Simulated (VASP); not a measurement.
**AlB2N3: single point with PBE**

Crystal: AlB2N3.

```
Al B N
1.0
    -1.53942    1.53942    6.53119
     1.53942   -1.53942    6.53119
     1.53942    1.53942   -6.53119
Al B N
1 2 3
Direct
  0.50000 0.50000 0.00000
  0.83333 0.83333 0.00000
  0.16667 0.16667 0.00000
  0.00000 0.00000 0.00000
  0.66667 0.66667 0.00000
  0.33333 0.33333 0.00000
```

```json
{
  "Program": "VASP 6.6.1",
  "Task": "single point",
  "Functional": "PBE",
  "Potentials or basis": "VASP PAW PBE potentials, release 64 (Al, B, N)",
  "Cutoff": "600 eV",
  "k mesh": "8 × 8 × 8",
  "Occupations": "gaussian, width 0.1 eV",
  "Spin": "no spin polarisation"
}
```

```
Pressure               : -51.2 GPa
Largest force          : 0.849 eV/Å
Band gap on the k mesh : zero (bands 12 and 13 overlap by 1.00 eV)
```

Forces on the atoms (eV/Å):
```
Al   0.000  0.000  0.000
B    0.000  0.000 -0.728
B    0.000  0.000  0.728
N    0.000  0.000  0.000
N    0.000  0.000  0.849
N    0.000  0.000 -0.849
```

Stress tensor (GPa, compression positive):
```
-51.58   0.00   0.00
  0.00 -51.58   0.00
  0.00   0.00 -50.44
```

Levels at points of the mesh, in eV from the Fermi level:
```tsv
k point	band 9	band 10	band 11	band 12	band 13	band 14	band 15	band 16
(0.00, 0.00, 0.00)	-1.92	-0.25	-0.25	-0.20	-0.20	0.21	3.16	6.97
(0.50, 0.00, 0.00)	-0.84	-0.24	-0.09	-0.05	3.02	3.44	4.01	4.19
(0.50, 0.50, 0.00)	-3.70	-3.43	-2.45	-2.45	-0.83	1.69	3.63	6.30
(0.50, 0.50, 0.50)	-1.02	-1.02	-0.74	-0.74	-0.60	2.85	4.14	5.09
```

It took 3.8 min on 1 thread of Oxide Virtual Turin-like Processor, with other jobs on the host, peak memory 0.4 GiB.

Caveat: the cell stands under tension.
